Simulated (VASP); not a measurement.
Runs of VASP 6.6.1 on Ag. The structure is that of space group Im-3m (No. 229), or close to it. The cells are those of the table. This isn't the form of Ag at room conditions, which is fcc.

```csv
cell,gap on the mesh (eV),pressure (GPa)
"a = 2.939 Å, angles 109.5°, 1 atom",none,-11.4
"a = 2.987 Å, angles 108.8, 108.8, 110.8°, 1 atom",none,(b)
"a = 2.796 Å, angles 109.5°, 1 atom",none,-0.6
"a = 2.916 Å, angles 110.8, 110.8, 106.8°, 1 atom",none,-10.2
"a = 2.724 Å, angles 109.5°, 1 atom",none,10.3
"a = 2.892 Å, angles 110.1, 110.1, 108.1°, 1 atom",none,(a)
"a = 2.821 Å, angles 108.1, 108.1, 112.2°, 1 atom",none,-3.0
```

Alike in all rows: task single point; level PBEsol; potentials or basis VASP PAW PBE potentials, release 64 (Ag); no spin polarisation; k mesh 20 × 20 × 20; cutoff (eV) 520; smearing gaussian 0.15 eV.

Estimate the missing entries.

(a) -8.9; (b) -13.1.

Caveats: the PAW data sets were made with another functional, which shifts forces and pressure a little; the cell stands under tension (at least some runs); the cell stands under pressure (at least some runs).

A k mesh can miss the band edges, and the runs leave out spin-orbit coupling on Ag.

A gap of «none» marks levels without a gap at the run's occupations.

Time and hardware: 6 timed runs behind this (PBEsol single point) took 18 to 52 s of wall time each (median 46 s), on one MPI rank of Intel Xeon 6975P-C (Granite Rapids). Launch command: `mpirun -np 1 vasp_std > vasp.out`. The hosts were shared, so the times are rough.
